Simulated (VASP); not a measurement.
Input of a VASP 6.6.1 run:

Contents of INCAR:

```
PREC = Accurate
ENCUT = 500
EDIFF = 1E-6
ISMEAR = -1
SIGMA = 0.08
LREAL = F
LASPH = T
NELM = 120
ALGO = Normal
ISIF = 2
LWAVE = F
LCHARG = F
GGA = PS
NBANDS = 14
GGA_COMPAT = F
```

KPOINTS

```
Automatic mesh
0
Gamma
  10 10 6
```

The input POSCAR:

```
Na
1.0
    3.7263485789      0.0000000000      0.0000000000
   -1.8631742895      3.2271125327      0.0000000000
    0.0000000000      0.0000000000      6.0379794875
Na
2
Direct
    0.3333333333      0.6666666667      0.2500000000
    0.6666666667      0.3333333333      0.7500000000
```

Potentials or basis: VASP PAW PBE potentials, release 64 (Na_pv).

Launch:

```console
$ cat potpaw_PBE.64/Na_pv/POTCAR > POTCAR
$ mpirun -np 1 vasp_std > vasp.out
```

**Question.** Estimate the band gap on the k mesh.

**Answer.** Zero (bands 7 and 8 overlap by 3.76 eV).

**Question.** What does it give for the pressure?

**Answer.** 0.0 GPa.

Caveat: the PAW data sets were made with another functional, which shifts forces and pressure a little.

Timing: the PBEsol single point behind this (2 atoms in its input) took 27 s of wall time on one MPI rank of Intel Xeon 8481C. The host was shared, so the time is rough.
